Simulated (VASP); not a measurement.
## Sb: single point with PBE

Sb, a slab with vacuum:

```
Sb
1.0
     3.38805    0.00000    0.00000
     0.00000    3.38805    0.00000
     0.00000    0.00000   27.97860
Sb
6
Cartesian
  0.8470 0.8470 8.0000
  2.5410 2.5410 10.3957
  0.8470 0.8470 12.7914
  2.5410 2.5410 15.1872
  0.8470 0.8470 17.5829
  2.5410 2.5410 19.9786
```

* Program: VASP 6.6.1
* Task: single point
* Functional: PBE
* Potentials or basis: VASP PAW PBE potentials, release 64 (Sb)
* Cutoff: 520 eV
* k mesh: 10 × 10 × 1
* Occupations: fermi-dirac, width 0.05 eV
* Spin: no spin polarisation

```json
{"Largest force": "0.286 eV/Å", "Band gap on the k mesh": "zero (bands 15 and 16 overlap by 3.37 eV)"}
```

Forces on the atoms (eV/Å):
```
Sb   0.000  0.000  0.285
Sb   0.000  0.000 -0.286
Sb   0.000  0.000 -0.112
Sb   0.000  0.000  0.112
Sb   0.000  0.000  0.286
Sb   0.000  0.000 -0.285
```

Levels at points of the mesh, in eV from the Fermi level:
| k point | band 10 | band 11 | band 12 | band 13 | band 14 | band 15 | band 16 | band 17 | band 18 | band 19 |
| --- | --- | --- | --- | --- | --- | --- | --- | --- | --- | --- |
| (0.00, 0.00, 0.00) | 0.52 | 0.52 | 0.86 | 1.04 | 1.04 | 1.86 | 1.86 | 2.54 | 2.86 | 2.86 |
| (0.50, 0.00, 0.00) | -4.30 | -3.03 | -3.03 | -0.74 | -0.74 | 0.90 | 0.90 | 2.58 | 2.58 | 3.30 |
| (0.50, 0.50, 0.00) | -4.13 | -3.28 | -3.28 | -2.23 | -2.23 | -1.19 | -1.19 | -1.08 | -1.08 | -0.43 |

Run time: 2.1 min on 1 thread of Intel(R) Xeon(R) 6975P-C (Granite Rapids), with other jobs on the host, peak memory 0.48 GiB.

Caveat: spin-orbit coupling is left out, which moves the levels of the heavy elements.
